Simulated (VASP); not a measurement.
# MgO in VASP: notebook

Runs on MgO. Level: LDA. Tasks: single point.

Everything below comes from runs of VASP 6.6.1. Logs are shortened: lines on timing, memory, paths and dates and some standing lists are left out, and cuts for length are marked.

### Step 1. The cell of the first run

The cell holds a slab with vacuum, 2 atoms: a = 3.083 Å, b = 3.083 Å, c = 28.000 Å, α = 90.00°, β = 90.00°, γ = 120.00°.

### Step 2. Single point, LDA

File INCAR:

```
PREC = Accurate
ENCUT = 520
EDIFF = 1E-6
ISMEAR = 0
SIGMA = 0.02
LREAL = False
LASPH = True
NELM = 120
ALGO = Normal
ISIF = 2
LWAVE = False
LCHARG = False
LDIPOL = True
IDIPOL = 3
DIPOL = 0.5 0.5 0.500
GGA = CA
NBANDS = 11
GGA_COMPAT = False
NELMDL = -8
```

File KPOINTS:

```
regular mesh
0
Gamma
  9 9 1
```

File POSCAR:

```
MgO
1.0
    3.0830000000      0.0000000000      0.0000000000
   -1.5415000000      2.6699563199      0.0000000000
    0.0000000000      0.0000000000     28.0000000000
Mg O
1 1
Direct
    0.3333333333      0.6666666667      0.5000000000
    0.6666666667      0.3333333333      0.5000000000
```

Potentials or basis: VASP PAW LDA potentials, release 64 (Mg, O).

On the command line:

```sh
$ cat potpaw_LDA.64/Mg/POTCAR potpaw_LDA.64/O/POTCAR > POTCAR
$ mpirun -np 1 vasp_std > vasp.out
```

OUTCAR:

```text
PREC = Accurate
   ENCUT = 520
   EDIFF = 1E-6
   ISMEAR = 0
   LREAL = False
   LASPH = True
   NELM = 120
   ISIF = 2
   GGA = CA
   NELMDL = -8

 ion  position               nearest neighbor table
   1  0.333  0.667  0.500-   2 1.78   2 1.78   2 1.78
   2  0.667  0.333  0.500-   1 1.78   1 1.78   1 1.78

  LATTYP: Found a hexagonal cell.
 ALAT       =     3.0830000000
 C/A-ratio  =     9.0820629257

  Lattice vectors:

 A1 = (   3.0830000000,   0.0000000000,   0.0000000000)
 A2 = (  -1.5415000000,   2.6699563199,   0.0000000000)
 A3 = (   0.0000000000,   0.0000000000,  28.0000000000)

Analysis of symmetry for initial positions (statically):
=====================================================================
 Subroutine PRICEL returns:
 Original cell was already a primitive cell.

 Routine SETGRP: Setting up the symmetry group for a
 hexagonal supercell.

 Subroutine GETGRP returns: Found 12 space group operations
 (whereof 12 operations were pure point group operations)
 out of a pool of 24 trial point group operations.

The static configuration has the point symmetry D_3h.

Analysis of symmetry for dynamics (positions and initial velocities):
=====================================================================
 Subroutine PRICEL returns:
 Original cell was already a primitive cell.

 Routine SETGRP: Setting up the symmetry group for a
 hexagonal supercell.

 Subroutine GETGRP returns: Found 12 space group operations
 (whereof 12 operations were pure point group operations)
 out of a pool of 24 trial point group operations.

The dynamic configuration has the point symmetry D_3h.

 Subroutine INISYM returns: Found 12 space group operations
 (whereof 12 operations are pure point group operations),
 and found     1 'primitive' translations

----------------------------------------------------------------------------------------

                                     Primitive cell

  volume of cell :     230.4813

  direct lattice vectors                    reciprocal lattice vectors
     3.083000000  0.000000000  0.000000000     0.324359390  0.187268981  0.000000000
    -1.541500000  2.669956320  0.000000000     0.000000000  0.374537962  0.000000000
     0.000000000  0.000000000 28.000000000     0.000000000  0.000000000  0.035714286

  length of vectors
     3.083000000  3.083000000 28.000000000     0.374537962  0.374537962  0.035714286

  position of ions in fractional coordinates (direct lattice)
     0.333333333  0.666666667  0.500000000
     0.666666667  0.333333333  0.500000000

  ion indices of the primitive-cell ions
   primitive index   ion index
                 1           1
                 2           2

----------------------------------------------------------------------------------------

 KPOINTS: regular mesh

Automatic generation of k-mesh.
 Grid dimensions read from file:
 generate k-points for:    9    9    1

 Generating k-lattice:

  Cartesian coordinates                     Fractional coordinates (reciprocal lattice)
     0.036039932  0.020807665  0.000000000     0.111111111  0.000000000  0.000000000
     0.000000000  0.041615329  0.000000000     0.000000000  0.111111111  0.000000000
     0.000000000  0.000000000  0.035714286     0.000000000  0.000000000  1.000000000

  Length of vectors
     0.041615329  0.041615329  0.035714286

  Shift w.r.t. Gamma in fractional coordinates (k-lattice)
     0.000000000  0.000000000  0.000000000

 Subroutine IBZKPT returns following result:
 ===========================================

 Found     12 irreducible k-points:

 Following reciprocal coordinates:
            Coordinates               Weight
  0.000000  0.000000  0.000000      1.000000
  0.111111  0.000000  0.000000      6.000000
  0.222222  0.000000  0.000000      6.000000
  0.333333  0.000000  0.000000      6.000000
  0.444444  0.000000  0.000000      6.000000
  0.111111  0.111111  0.000000      6.000000
  0.222222  0.111111  0.000000     12.000000
  0.333333  0.111111  0.000000     12.000000
  0.444444  0.111111  0.000000      6.000000
  0.222222  0.222222  0.000000      6.000000
  0.333333  0.222222  0.000000     12.000000
  0.333333  0.333333  0.000000      2.000000
   k-points           NKPTS =     12   k-points in BZ     NKDIM =     12   number of bands    NBANDS=     11
   number of dos      NEDOS =    301   number of ions     NIONS =      2
   total plane-waves  NPLWV = 120960
   dimension x,y,z NGX =    24 NGY =   24 NGZ =  210
   dimension x,y,z NGXF=    48 NGYF=   48 NGZF=  420
   ions per type =               1   1
   NGX,Y,Z   is equivalent  to a cutoff of  12.94, 12.94, 12.47 a.u.
   NGXF,Y,Z  is equivalent  to a cutoff of  25.88, 25.88, 24.94 a.u.
 SYSTEM =  unknown system
   PREC   = accura    normal or accurate (medium, high low for compatibility)
   ISTART =      0    job   : 0-new  1-cont  2-samecut
   ICHARG =      2    charge: 1-file 2-atom 10-const
   ISPIN  =      1    spin polarized calculation?
   LNONCOLLINEAR =      F non collinear calculations
   LSORBIT =      F    spin-orbit coupling
   LASPH  =      T    aspherical Exc in radial PAW
   ENCUT  =  520.0 eV  38.22 Ry    6.18 a.u.   5.73  5.73 52.06*2*pi/ulx,y,z
   NELM   =    120;   NELMIN=  2; NELMDL= -8     # of ELM steps
   EDIFF  = 0.1E-05   stopping-criterion for ELM
   LREAL  =      F    real-space projection
   EDIFFG = 0.1E-04   stopping-criterion for IOM
   NSW    =      0    number of steps for IOM
   IBRION =     -1    ionic relax: 0-MD 1-quasi-New 2-CG
   NFREE  =      0    steps in history (QN), initial steepest desc. (CG)
   ISIF   =      2    stress and relaxation
   ISYM   =      2    0-nonsym 1-usesym 2-fastsym
   POTIM  = 0.5000    time-step for ionic-motion
   TEBEG  =    0.0;   TEEND  =   0.0 temperature during run
   PSTRESS=    0.0 pullay stress
   NELECT =       8.0000    total number of electrons
   NUPDOWN=      -1.0000    fix difference up-down
   EMIN   =  10.00;   EMAX   =-10.00  energy-range for DOS
   EFERMI =   0.00;   METHOD = LEGACY
   ISMEAR =     0;   SIGMA  =   0.02  broadening in eV -4-tet -1-fermi 0-gaus
   EFERMI_NEDOS =   21; number of points for ismear=-14 and -15
   IALGO  =     38    algorithm
   IMIX   =      4    mixing-type and parameters
     AMIX     =   0.40;   BMIX     =  1.00
     AMIX_MAG =   1.60;   BMIX_MAG =  1.00
  volume/ion in A,a.u.               =     115.24       777.68
  Fermi-wavevector in a.u.,A,eV,Ry     =   0.534023  1.009156  3.880110  0.285180
  Thomas-Fermi vector in A             =   1.558238
   LORBIT       =      0    0 simple, 1 ext, 2 COOP (PROOUT), +10 PAW based schemes
   GGA     = CA    functional components
   LHFCALC =     F    Hartree Fock is set to
   AEXX    =    0.0000 exact exchange contribution
   IVDW    =     0    specifies the selected vdW correction
   LEPSILON=     F    determine dielectric tensor
   LRPA    =     F    only Hartree local field effects (RPA)
 non-spin polarized calculation
 Gauss-broadening in eV      SIGMA  =   0.02
  energy-cutoff  :      520.00
  volume of cell :      230.48
 maximum number of plane-waves:      6230
 NGX is ok and might be reduce to    24
   NGX = 11   NGY = 11   NGZ =105

 number of electron       7.9999995 magnetization

 dipolmoment           0.000000      0.000000     -0.000000 electrons x Angstroem

 Free energy of the ion-electron system (eV)
  ---------------------------------------------------
  ext. energy  EPLUGINS =         0.00000000
  ---------------------------------------------------
  free energy    TOTEN  =       -11.80808386 eV

  energy without entropy =      -11.80808386  energy(sigma->0) =      -11.80808386

 E-fermi :  -5.2830     XC(G=0):  -1.4628

 val. band max:       -5.4329366924   @ k =   0.3333   0.3333   0.0000
 cond. band min:      -1.5499473597   @ k =   0.0000   0.0000   0.0000
 fundamental gap:      3.8829893327
 Fermi energy:        -5.2829853476

 k-point     1 :       0.0000    0.0000    0.0000
  band No.  band energies     occupation
      1     -20.6985      2.00000
      2      -6.6325      2.00000
      3      -5.5898      2.00000
      4      -5.5898      2.00000
      5      -1.5499      0.00000
      6       0.1075      0.00000
      7       0.6535      0.00000
      8       0.9753      0.00000
      9       1.0930      0.00000
     10       1.8566      0.00000
     11       2.0137      0.00000

 k-point     2 :       0.1111    0.0000    0.0000
  band No.  band energies     occupation
      1     -20.6262      2.00000
      2      -6.5237      2.00000
      3      -5.9564      2.00000
      4      -5.6113      2.00000
      5      -1.1717      0.00000
      6       0.3098      0.00000
      7       0.9161      0.00000
      8       1.2246      0.00000
      9       1.3660      0.00000
     10       2.0923      0.00000
     11       2.2935      0.00000

 k-point     3 :       0.2222    0.0000    0.0000
  band No.  band energies     occupation
      1     -20.4377      2.00000
      2      -6.7238      2.00000
      3      -6.2321      2.00000
      4      -5.6649      2.00000
      5      -0.2351      0.00000
      6       0.8855      0.00000
      7       1.7008      0.00000
      8       1.9732      0.00000
      9       2.1667      0.00000
     10       2.7978      0.00000
     11       3.1045      0.00000
[... 99 lines left out ...]
 k-point    11 :       0.3333    0.2222    0.0000
  band No.  band energies     occupation
      1     -19.9985      2.00000
      2      -7.5213      2.00000
      3      -6.4613      2.00000
      4      -5.5011      2.00000
      5       3.2086      0.00000
      6       3.4521      0.00000
      7       5.0134      0.00000
      8       5.4613      0.00000
      9       5.5993      0.00000
     10       5.8322      0.00000
     11       6.0034      0.00000

 k-point    12 :       0.3333    0.3333    0.0000
  band No.  band energies     occupation
      1     -19.9590      2.00000
      2      -7.2108      2.00000
      3      -6.9425      2.00000
      4      -5.4329      2.00000
      5       4.1647      0.00000
      6       4.6784      0.00000
      7       4.6828      0.00000
      8       4.7587      0.00000
      9       6.2266      0.00000
     10       6.9858      0.00000
     11       7.6150      0.00000

------------------------ aborting loop because EDIFF is reached ----------------------------------------

 vacuum level on the upper side and lower side of the slab       (xc-potential included)        -0.010        -0.010

  FORCE on cell =-STRESS in cart. coord.  units (eV):
  Direction    XX          YY          ZZ          XY          YZ          ZX
  --------------------------------------------------------------------------------------
  -------------------------------------------------------------------------------------
  Total        4.8728736      4.8728736     -0.0225865      0.0000000      0.0000000      0.0000000
  in kB       33.8734959     33.8734959     -0.1570086      0.0000000      0.0000000      0.0000000
  external PRESSURE =      22.5299944 kB  Pullay stress =       0.0000000 kB

 VOLUME and BASIS-vectors are now :
 -----------------------------------------------------------------------------
  energy-cutoff  :      520.00
  volume of cell :      230.48
      direct lattice vectors                 reciprocal lattice vectors
     3.083000000  0.000000000  0.000000000     0.324359390  0.187268981  0.000000000
    -1.541500000  2.669956320  0.000000000     0.000000000  0.374537962  0.000000000
     0.000000000  0.000000000 28.000000000     0.000000000  0.000000000  0.035714286

 POSITION                                       TOTAL-FORCE (eV/Angst)
 -----------------------------------------------------------------------------------
     -0.00000      1.77997     14.00000         0.000000     -0.000000      0.000000
      1.54150      0.88999     14.00000         0.000000      0.000000      0.000000
 -----------------------------------------------------------------------------------
    total drift:                               -0.000000      0.000000      0.000000

  FREE ENERGIE OF THE ION-ELECTRON SYSTEM (eV)
  ---------------------------------------------------
  free  energy   TOTEN  =       -11.8080838558 eV

  energy  without entropy=      -11.8080838558  energy(sigma->0) =      -11.80808386

 vacuum level on the upper side and lower side of the slab         0.642         0.642
```

Run time: 19 s. Hardware: 1 thread of Intel Xeon 6975P-C (Granite Rapids), shared host; peak memory 0.26 GiB.

Results:

| Property | Result |
| --- | --- |
| Free energy | -11.8081 eV |
| Band gap on the k mesh | 3.88 eV, indirect (least direct gap 4.04 eV) |

Levels at points of the mesh, in eV from the valence-band top:
| k point | band 2 | band 3 | band 4 | band 5 | band 6 | band 7 |
| --- | --- | --- | --- | --- | --- | --- |
| (0.00, 0.00, 0.00) | -1.20 | -0.16 | -0.16 | 3.88 | 5.54 | 6.09 |

### Step 3. Single point, LDA

This run uses another cell than the first one, of 118.33 Å³/atom, 1.027 times its volume.

File INCAR:

```
ALGO = Normal ; DIPOL = 0.5 0.5 0.500
EDIFF = 1E-6 ; ENCUT = 520
GGA = CA ; GGA_COMPAT = F
IDIPOL = 3 ; ISIF = 2
ISMEAR = 0 ; LASPH = T
LCHARG = F ; LDIPOL = T
LREAL = F ; LWAVE = F
NBANDS = 11 ; NELM = 120
NELMDL = -8 ; PREC = Accurate
SIGMA = 0.02
```

File KPOINTS:

```
k-points
0
Gamma
  9 9 1
```

File POSCAR:

```
MgO
1.0
    3.1240000000      0.0000000000      0.0000000000
   -1.5620000000      2.7054633614      0.0000000000
    0.0000000000      0.0000000000     28.0000000000
Mg O
1 1
Direct
    0.3333333333      0.6666666667      0.5000000000
    0.6666666667      0.3333333333      0.5000000000
```

Potentials or basis: VASP PAW LDA potentials, release 64 (Mg, O).

On the command line:

```sh
$ cat potpaw_LDA.64/Mg/POTCAR potpaw_LDA.64/O/POTCAR > POTCAR
$ mpirun -np 1 vasp_std > vasp.out
```

It took 19 s on 1 thread of Intel Xeon 6975P-C (Granite Rapids), shared host; peak memory 0.26 GiB.

The run converged. Its results:

- Free energy: -11.9187 eV
- Band gap on the k mesh: 3.80 eV, indirect (least direct gap 4.00 eV)

Levels at points of the mesh, in eV from the valence-band top:
| k point | band 1 | band 2 | band 3 | band 4 | band 5 | band 6 | band 7 | band 8 |
| --- | --- | --- | --- | --- | --- | --- | --- | --- |
| (0.00, 0.00, 0.00) | -15.22 | -1.15 | -0.20 | -0.20 | 3.80 | 5.49 | 6.05 | 6.37 |

### Step 4. Single point, LDA

This run uses another cell than the first one, of 134.69 Å³/atom, 1.169 times its volume.

File INCAR:

```
PREC = Accurate
ENCUT = 520
EDIFF = 1E-6
ISMEAR = 0
SIGMA = 0.02
LREAL = F
LASPH = T
NELM = 120
ALGO = Normal
ISIF = 2
LWAVE = F
LCHARG = F
LDIPOL = T
IDIPOL = 3
DIPOL = 0.5 0.5 0.500
NBANDS = 11
GGA_COMPAT = F
NELMDL = -8
```

File KPOINTS:

```
regular mesh
0
Gamma
  9 9 1
```

File POSCAR:

```
MgO
1.0
    3.3330000000      0.0000000000      0.0000000000
   -1.6665000000      2.8864626708      0.0000000000
    0.0000000000      0.0000000000     28.0000000000
Mg O
1 1
Direct
    0.3333333333      0.6666666667      0.5000000000
    0.6666666667      0.3333333333      0.5000000000
```

On the command line:

```sh
$ cat potpaw_LDA.64/Mg/POTCAR potpaw_LDA.64/O/POTCAR > POTCAR
$ mpirun -np 1 vasp_std > vasp.out
```

Run time: 70 s. Hardware: 1 thread of AMD EPYC 7R43 (Zen 3), shared host; peak memory 0.29 GiB.

Results (log left out):

```yaml
Free_energy: -11.9938 eV
Band_gap_on_the_k_mesh: 3.29 eV, indirect (least direct gap 3.67 eV)
```

Levels at points of the mesh, in eV from the valence-band top:
| k point | band 1 | band 2 | band 3 | band 4 | band 5 | band 6 | band 7 | band 8 |
| --- | --- | --- | --- | --- | --- | --- | --- | --- |
| (0.00, 0.00, 0.00) | -15.00 | -0.94 | -0.38 | -0.38 | 3.29 | 5.25 | 5.87 | 6.19 |

### Step 5. Single point, LDA

This run uses another cell than the first one, of 138.10 Å³/atom, 1.198 times its volume.

File INCAR:

```
PREC = Accurate
ENCUT = 520
EDIFF = 1E-6
ISMEAR = 0
SIGMA = 0.02
LREAL = False
LASPH = True
NELM = 120
ALGO = Normal
ISIF = 2
LWAVE = False
LCHARG = False
LDIPOL = True
IDIPOL = 3
DIPOL = 0.5 0.5 0.500
GGA = CA
NBANDS = 11
GGA_COMPAT = False
NELMDL = -8
```

KPOINTS is that of step 4.

File POSCAR:

```
MgO
1.0
    3.3750000000      0.0000000000      0.0000000000
   -1.6875000000      2.9228357378      0.0000000000
    0.0000000000      0.0000000000     28.0000000000
Mg O
1 1
Direct
    0.3333333333      0.6666666667      0.5000000000
    0.6666666667      0.3333333333      0.5000000000
```

On the command line:

```sh
$ cat potpaw_LDA.64/Mg/POTCAR potpaw_LDA.64/O/POTCAR > POTCAR
$ mpirun -np 1 vasp_std > vasp.out
```

Wall time 36 s (1 thread of Intel Xeon 6975P-C (Granite Rapids), shared host); peak memory 0.32 GiB.

Results (log left out):

```
Free energy            : -11.9342 eV
Band gap on the k mesh : 3.18 eV, indirect (least direct gap 3.59 eV)
```

Levels at points of the mesh, in eV from the valence-band top:
```
           k point  band 2  band 3  band 4  band 5  band 6  band 7
(0.00, 0.00, 0.00)   -0.91   -0.40   -0.40    3.18    5.19    5.83
```

### Step 6. The runs side by side

```tsv
cell	gap on the mesh (eV)
a = 3.083, b = 3.083, c = 28.000 Å, angles 90.0, 90.0, 120.0°, 2 atoms	3.88
a = 3.124, b = 3.124, c = 28.000 Å, angles 90.0, 90.0, 120.0°, 2 atoms	3.80
a = 3.333, b = 3.333, c = 28.000 Å, angles 90.0, 90.0, 120.0°, 2 atoms	3.29
a = 3.375, b = 3.375, c = 28.000 Å, angles 90.0, 90.0, 120.0°, 2 atoms	3.18
```

Alike in all rows: task single point; level LDA; potentials or basis VASP PAW LDA potentials, release 64 (Mg, O); no spin polarisation; k mesh 9 × 9 × 1; cutoff (eV) 520; smearing gaussian 0.02 eV.

Absolute energies hang on the potentials; compare differences alone.
